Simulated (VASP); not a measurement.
# GaAs (Imm2) in VASP: further runs, part 2 of 2

VASP 6.6.1.

## 3. Single point, PBE (strained cell)

Contents of INCAR:

```
SYSTEM = GaAs
PREC = Accurate ; ENCUT = 500
EDIFF = 1E-6 ; ISMEAR = 0
SIGMA = 0.02 ; LREAL = .FALSE.
LASPH = .TRUE. ; NELM = 120
ALGO = Normal ; ISIF = 2
LWAVE = .FALSE. ; LCHARG = .FALSE.
GGA = PE ; NBANDS = 16
GGA_COMPAT = .FALSE.
```

Contents of KPOINTS:

```
regular mesh
0
G
  10 10 10
  0 0 0
```

Contents of POSCAR:

```
GaAs
1.0
   -0.0151391270      2.8591933025      2.8835582692
    2.8591933025     -0.0151391270      2.8835582692
    2.8440541755      2.8440541755      0.0000000000
Ga As
1 1
Direct
   -0.0006871202     -0.0006871202      0.0006871202
    0.2506871202      0.2506871202      0.2493128798
```

Potentials or basis: VASP PAW PBE potentials, release 64 (Ga_d, As).

On the command line:

```sh
> cat potpaw_PBE.64/Ga_d/POTCAR potpaw_PBE.64/As/POTCAR > POTCAR
> mpirun -np 1 vasp_std > vasp.out
```

OUTCAR:

```text
SYSTEM = GaAs
   PREC = Accurate
   ENCUT = 500
   EDIFF = 1E-6
   ISMEAR = 0
   LREAL = .FALSE.
   LASPH = .TRUE.
   NELM = 120
   ISIF = 2
   GGA = PE

 ion  position               nearest neighbor table
   1  0.999  0.999  0.001-   2 2.48   2 2.48   2 2.49   2 2.49
   2  0.251  0.251  0.249-   1 2.48   1 2.48   1 2.49   1 2.49

  LATTYP: Found a body centered orthorhombic cell.
 ALAT       =     4.0220999871
 B/A-ratio  =     1.0106461594
 C/A-ratio  =     1.4338570789

  Lattice vectors:

 A1 = (   0.0151391270,  -2.8591933025,  -2.8835582692)
 A2 = (  -0.0151391270,   2.8591933025,  -2.8835582692)
 A3 = (   2.8591933025,  -0.0151391270,   2.8835582692)

Analysis of symmetry for initial positions (statically):
=====================================================================
 Subroutine PRICEL returns:
 Original cell was already a primitive cell.

 Routine SETGRP: Setting up the symmetry group for a
 body centered orthorhombic supercell.

 Subroutine GETGRP returns: Found  4 space group operations
 (whereof  4 operations were pure point group operations)
 out of a pool of  8 trial point group operations.

The static configuration has the point symmetry C_2v.

Analysis of symmetry for dynamics (positions and initial velocities):
=====================================================================
 Subroutine PRICEL returns:
 Original cell was already a primitive cell.

 Routine SETGRP: Setting up the symmetry group for a
 body centered orthorhombic supercell.

 Subroutine GETGRP returns: Found  4 space group operations
 (whereof  4 operations were pure point group operations)
 out of a pool of  8 trial point group operations.

The dynamic configuration has the point symmetry C_2v.

 Subroutine INISYM returns: Found  4 space group operations
 (whereof  4 operations are pure point group operations),
 and found     1 'primitive' translations

[... 111 lines left out ...]
   IALGO  =     38    algorithm
   IMIX   =      4    mixing-type and parameters
     AMIX     =   0.40;   BMIX     =  1.00
     AMIX_MAG =   1.60;   BMIX_MAG =  1.00
  volume/ion in A,a.u.               =      23.57       159.07
  Fermi-wavevector in a.u.,A,eV,Ry     =   1.187648  2.244330 19.191129  1.410508
  Thomas-Fermi vector in A             =   2.323795
   LORBIT       =      0    0 simple, 1 ext, 2 COOP (PROOUT), +10 PAW based schemes
   GGA     = PE    functional components
   LHFCALC =     F    Hartree Fock is set to
   AEXX    =    0.0000 exact exchange contribution
   IVDW    =     0    specifies the selected vdW correction
   LEPSILON=     F    determine dielectric tensor
   LRPA    =     F    only Hartree local field effects (RPA)
 non-spin polarized calculation
 Gauss-broadening in eV      SIGMA  =   0.02
  energy-cutoff  :      500.00
  volume of cell :       47.14
 maximum number of plane-waves:      1243
 NGX is ok and might be reduce to    30
   NGX = 15   NGY = 15   NGZ = 15

 number of electron      17.9999987 magnetization

 Free energy of the ion-electron system (eV)
  ---------------------------------------------------
  ext. energy  EPLUGINS =         0.00000000
  ---------------------------------------------------
  free energy    TOTEN  =        -8.27329169 eV

  energy without entropy =       -8.27329169  energy(sigma->0) =       -8.27329169

 E-fermi :   3.6688     XC(G=0):  -9.3981

 val. band max:        3.5949157706   @ k =   0.0000   0.0000   0.0000
 cond. band min:       3.7439286586   @ k =   0.0000   0.0000   0.0000
 fundamental gap:      0.1490128880
 Fermi energy:         3.6688186136

 k-point     1 :       0.0000    0.0000    0.0000
  band No.  band energies     occupation
      1     -11.1966      2.00000
      2     -11.1945      2.00000
      3     -11.1944      2.00000
      4     -11.1267      2.00000
      5     -11.1252      2.00000
      6      -8.8875      2.00000
[... 433 lines left out ...]
      3     -11.1629      2.00000
      4     -11.1394      2.00000
      5     -11.1186      2.00000
      6      -7.2801      2.00000
[... 8 lines left out ...]
     15      15.6707      0.00000
     16      16.0388      0.00000

 [... further k-points ...]

------------------------ aborting loop because EDIFF is reached ----------------------------------------

  FORCE on cell =-STRESS in cart. coord.  units (eV):
  Direction    XX          YY          ZZ          XY          YZ          ZX
  --------------------------------------------------------------------------------------
  -------------------------------------------------------------------------------------
  Total        0.1944308      0.1944308      0.0455667      0.1618046      0.0000000      0.0000000
  in kB        6.6075758      6.6075758      1.5485473      5.4987985      0.0000000      0.0000000
  external PRESSURE =       4.9212329 kB  Pullay stress =       0.0000000 kB

 VOLUME and BASIS-vectors are now :
 -----------------------------------------------------------------------------
  energy-cutoff  :      500.00
  volume of cell :       47.14
      direct lattice vectors                 reciprocal lattice vectors
    -0.015139127  2.859193303  2.883558269    -0.173953435  0.173953435  0.173396878
     2.859193303 -0.015139127  2.883558269     0.173953435 -0.173953435  0.173396878
     2.844054176  2.844054176  0.000000000     0.175805371  0.175805371 -0.173396878

 POSITION                                       TOTAL-FORCE (eV/Angst)
 -----------------------------------------------------------------------------------
      2.84405      2.84405      5.76315        -0.000000     -0.000000      0.000445
      1.42203      1.42203      1.44574         0.000000      0.000000     -0.000445
 -----------------------------------------------------------------------------------
    total drift:                                0.000000      0.000000     -0.000127

  FREE ENERGIE OF THE ION-ELECTRON SYSTEM (eV)
  ---------------------------------------------------
  free  energy   TOTEN  =        -8.2732916894 eV

  energy  without entropy=       -8.2732916894  energy(sigma->0) =       -8.27329169
```

OSZICAR:

```text
N       E                     dE             d eps       ncg     rms          rms(c)
DAV:   1     0.805965427586E+02    0.80597E+02   -0.87819E+03  5648   0.150E+03
DAV:   2    -0.209182482307E+01   -0.82688E+02   -0.79112E+02  6320   0.299E+02
DAV:   3    -0.832911388810E+01   -0.62373E+01   -0.62184E+01  6656   0.646E+01
DAV:   4    -0.842312815044E+01   -0.94014E-01   -0.94000E-01  6760   0.885E+00
DAV:   5    -0.842448263095E+01   -0.13545E-02   -0.13545E-02  6896   0.937E-01    0.277E+00
DAV:   6    -0.828906891024E+01    0.13541E+00   -0.21057E-01  8384   0.756E+00    0.166E+00
DAV:   7    -0.827189843800E+01    0.17170E-01   -0.58190E-02  6704   0.168E+00    0.555E-01
DAV:   8    -0.827277171819E+01   -0.87328E-03   -0.97843E-03  6608   0.110E+00    0.960E-02
DAV:   9    -0.827317206468E+01   -0.40035E-03   -0.92639E-04  6832   0.369E-01    0.522E-02
DAV:  10    -0.827323844189E+01   -0.66377E-04   -0.68152E-05  7464   0.773E-02    0.284E-02
DAV:  11    -0.827329135488E+01   -0.52913E-04   -0.75782E-05  6248   0.635E-02    0.356E-03
DAV:  12    -0.827329168937E+01   -0.33450E-06   -0.11357E-06  5784   0.144E-02
   1 F= -.82732917E+01 E0= -.82732917E+01  d E =-.217184E-10
```

stdout:

```text
POSCAR found type information on POSCAR GaAs
 POSCAR found :  2 types and       2 ions
 scaLAPACK will be used
 LDA part: xc-table for (Slater+PW92), standard interpolation
 POSCAR, INCAR and KPOINTS ok, starting setup
 FFT: planning ... GRIDC
 FFT: planning ... GRID_SOFT
 FFT: planning ... GRID
 WAVECAR not read
 entering main loop
```

It took 87 s on 1 thread of Intel Xeon 8481C, shared host; peak memory 0.27 GiB.

Results:

```yaml
Free_energy: -8.2733 eV
Pressure: 0.5 GPa
Band_gap_on_the_k_mesh: 0.15 eV
```

Stress tensor (GPa, compression positive):
```
0.66 0.55 0.00
0.55 0.66 0.00
0.00 0.00 0.15
```

Levels at points of the mesh, in eV from the valence-band top:
| k point | band 6 | band 7 | band 8 | band 9 | band 10 | band 11 | band 12 | band 13 |
| --- | --- | --- | --- | --- | --- | --- | --- | --- |
| (0.00, 0.00, 0.00) | -12.48 | -0.09 | -0.08 | 0.00 | 0.15 | 3.60 | 3.68 | 3.71 |
| (0.50, 0.00, 0.00) | -10.87 | -6.48 | -1.16 | -1.06 | 0.88 | 4.55 | 4.63 | 7.68 |
| (0.50, 0.50, 0.00) | -10.18 | -6.71 | -2.61 | -2.49 | 1.49 | 1.71 | 9.75 | 9.80 |
| (0.00, 0.00, 0.50) | -10.83 | -6.46 | -1.18 | -1.14 | 0.78 | 4.53 | 4.55 | 7.63 |
| (0.50, 0.00, 0.50) | -10.15 | -6.66 | -2.61 | -2.60 | 1.47 | 1.59 | 9.75 | 9.78 |

Caveat: the cell differs from its parent crystal (strained cell); semilocal functionals underestimate gaps, and a narrow one can read as zero.
